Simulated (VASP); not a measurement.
Input of a VASP 6.6.1 run:

INCAR

```
SYSTEM = Ca2ScGaC6N6
  PREC = Accurate
  ENCUT = 520
  EDIFF = 1E-6
  ISMEAR = 0
  SIGMA = 0.1
  LREAL = Auto
  LASPH = .True.
  NELM = 100
  ALGO = Normal
  ISIF = 2
  LWAVE = .False.
  LCHARG = .False.
  GGA = PE
  NBANDS = 63
```

The input KPOINTS:

```
Automatic mesh
0
Gamma
  6 6 6
  0 0 0
```

POSCAR

```
Ca2ScGaC6N6
1.0
    0.0000000000      5.4942094074      5.4942094074
    5.4942094074      0.0000000000      5.4942094074
    5.4942094074      5.4942094074      0.0000000000
Ca Sc Ga C N
2 1 1 6 6
Direct
    0.2500000000      0.2500000000      0.2500000000
    0.7500000000      0.7500000000      0.7500000000
    0.5000000000      0.5000000000      0.5000000000
    0.0000000000      0.0000000000      0.0000000000
    0.8055006365      0.1944993635      0.1944993635
    0.1944993635      0.8055006365      0.1944993635
    0.1944993635      0.1944993635      0.8055006365
    0.1944993635      0.8055006365      0.8055006365
    0.8055006365      0.1944993635      0.8055006365
    0.8055006365      0.8055006365      0.1944993635
    0.6980281625      0.3019718375      0.3019718375
    0.3019718375      0.6980281625      0.3019718375
    0.3019718375      0.3019718375      0.6980281625
    0.3019718375      0.6980281625      0.6980281625
    0.6980281625      0.3019718375      0.6980281625
    0.6980281625      0.6980281625      0.3019718375
```

Potentials or basis: VASP PAW PBE potentials, release 64 (Ca_sv, Sc_sv, Ga_d, C, N).

The run is started by

```bash
$ cat potpaw_PBE.64/Ca_sv/POTCAR potpaw_PBE.64/Sc_sv/POTCAR potpaw_PBE.64/Ga_d/POTCAR potpaw_PBE.64/C/POTCAR potpaw_PBE.64/N/POTCAR > POTCAR
$ mpirun -np 1 vasp_std > vasp.out
```

Q: Predict the band gap on the k mesh.

A: Zero (bands 49 and 50 overlap by 0.38 eV).

Q: What does it give for the pressure?

A: 0.4 GPa.

Q: Estimate the largest force.

A: 0.356 eV/Å.

Forces on the atoms (eV/Å):
```
Ca   0.000  0.000  0.000
Ca   0.000  0.000  0.000
Sc   0.000  0.000  0.000
Ga   0.000  0.000  0.000
C   -0.356  0.000  0.000
C    0.000 -0.356  0.000
C    0.000  0.000 -0.356
C    0.356  0.000  0.000
C    0.000  0.356  0.000
C    0.000  0.000  0.356
N    0.311  0.000  0.000
N    0.000  0.311  0.000
N    0.000  0.000  0.311
N   -0.311  0.000  0.000
N    0.000 -0.311  0.000
N    0.000  0.000 -0.311
```

A run of the PBE single point behind this (16 atoms in its input) needed 6.5 min (wall time) on one MPI rank of Intel Xeon 6975P-C (Granite Rapids). The host was shared with other jobs.
